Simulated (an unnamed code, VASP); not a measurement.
**One calculation of ZrVGa, two programs**

```
V Zr Ga
1.0
     3.77093    0.00000    0.00000
     0.00000    3.77093    0.00000
     0.00000    0.00000    7.36019
V Zr Ga
2 2 2
Direct
  0.00000 0.00000 0.00000
  0.50000 0.50000 0.00000
  0.50000 0.00000 0.64000
  0.00000 0.50000 0.36000
  0.50000 0.00000 0.25500
  0.00000 0.50000 0.74500
```

Alike in both runs: task single point; functional r2SCAN; k mesh 9 × 9 × 5; occupations gaussian, width 0.1036 eV; no spin polarisation.

|  | VASP | unnamed code |
| --- | --- | --- |
| version | VASP 6.6.1 | unnamed code |
| potentials or method | VASP PAW PBE potentials, release 64 (V_sv, Zr_sv, Ga_d) | PAW plane waves |
| plane-wave cutoff (eV) | 520 | 500 |
| valence electrons in the cell | 76 | 76 |

The unnamed code gave:

```
pressure (GPa)                                                : -2.3
traceless stress, the component that is largest in VASP (GPa) : 1.97
rms of the force components (eV/Å)                            : 0.249
```

**Question.** What did VASP give for the same quantities?

**Answer.** Pressure (GPa): -2.1; traceless stress, the component that is largest in VASP (GPa): 1.95; rms of the force components (eV/Å): 0.246.

VASP's potentials were made for PBE, not for r2SCAN. Atom by atom the forces differ by 0.004 eV/Å (rms over components).
